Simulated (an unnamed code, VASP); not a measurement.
# SrPb6: VASP beside the unnamed code

```
CELL_PARAMETERS angstrom
5.00482 0.00000 0.00000
0.00000 5.00482 0.00000
0.00000 0.00000 24.50723
ATOMIC_POSITIONS crystal
Pb 0.00000 0.50000 0.34684
Pb 0.50000 0.00000 0.34684
Pb 0.50000 0.50000 0.44895
Pb 0.00000 0.50000 0.56395
Pb 0.50000 0.00000 0.56395
Pb 0.50000 0.50000 0.64827
Sr 0.00000 0.00000 0.44895
```

Change from the starting cell: Sr vacancy.

Alike in both runs: task single point; functional PBE; k mesh 10 × 10 × 1; occupations gaussian, width 0.1 eV; no spin polarisation.

|  | VASP | unnamed code |
| --- | --- | --- |
| version | VASP 6.6.1 | unnamed code |
| potentials or method | VASP PAW PBE potentials, release 64 (Pb_d, Sr_sv), cutoff 400 eV | scalar-relativistic, plane waves, PAW |
| valence electrons in the cell | 94 | 94 |

```tsv
	VASP	unnamed code	unnamed code less VASP
gap on the k mesh at the Fermi level (eV)	none	none	-
rms of the force components (eV/Å)	0.188	0.188	-0.0004
work function, face that differs most (eV)	4.01	4.02	+0.003
```

A gap of «none» marks a metal or a gap that the smearing closes. The unnamed code's warnings: xc potential rough in thin density.

Neither program's run includes spin-orbit coupling.

Run times:

- unnamed code: 119 s of wall time on 2 threads of an Arm Neoverse N1, started by `dft run input.yaml --threads 2 --pin off --max-ram 4423MiB --backend cpu --events-out ev --progress --plain --runs-dir out`.

Each run was timed once on a shared host, so it is rough. A run may also have computed things that aren't shown. The unnamed code was a development build. These times show the scale of the cost.
